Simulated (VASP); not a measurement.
Write the native input for VASP 6.6.1 that does the following.

```
Task                   : single point
Functional             : PBE
Potentials or basis    : VASP PAW PBE potentials, release 64 (Al)
Cutoff                 : 520 eV
k mesh                 : 13 × 9 × 1
Occupations            : fermi-dirac, width 0.08 eV
Spin                   : collinear spin, zero start
Starting moments       : [0.0] μB
Dipole correction      : yes
Further INCAR settings : ALGO = Normal; EDIFF = 1e-07; NBANDS = 12
```

The structure of Al lies in POSCAR:

```
Al
1.0
    2.8574853682      0.0000000000      0.0000000000
    0.0000000000      4.0410945620      0.0000000000
    0.0000000000      0.0000000000      9.0000000000
Al
1
Direct
    0.0000000000      0.0000000000      0.5000000000
```

These files were run (other wordings do the same):

INCAR

```
SYSTEM = Al
PREC     = Accurate       ! precision mode
ENCUT    = 520            ! plane-wave cutoff, eV
EDIFF    = 1E-7           ! SCF threshold, eV
ISMEAR   = -1             ! smearing method
SIGMA    = 0.08           ! smearing width, eV
LREAL    = .False.        ! projectors in reciprocal space
LASPH    = .True.         ! aspherical terms in the spheres
NELM     = 150            ! most SCF steps
ALGO     = Normal         ! electronic algorithm
ISIF     = 2              ! what is computed and relaxed
LWAVE    = .False.        ! write WAVECAR
LCHARG   = .True.         ! write CHGCAR
ISPIN    = 2              ! spin polarisation
MAGMOM   = 0              ! initial moments
LORBIT   = 11             ! projections on sites
LDIPOL   = .True.       
IDIPOL   = 3            
DIPOL    = 0.5 0.5 0.500
GGA      = PE             ! functional
LELF     = .True.         ! ELF
LVHAR    = .True.       
LVACPOTAV= .True.       
NBANDS   = 12             ! bands
```

KPOINTS

```
regular mesh
0
Gamma
  13 9 1
  0 0 0
```

Potentials or basis: VASP PAW PBE potentials, release 64 (Al).

Command:

```console
$ cat potpaw_PBE.64/Al/POTCAR > POTCAR
$ mpirun -np 1 vasp_std > vasp.out
```

It gave:

```
Net moment                                            : 0.00 μB per cell
Valence electrons inside the program's atomic spheres : Al 0.74
```

Run time: 2.2 min on 1 thread of AMD EPYC 7571 (shared host), peak memory 0.23 GiB.
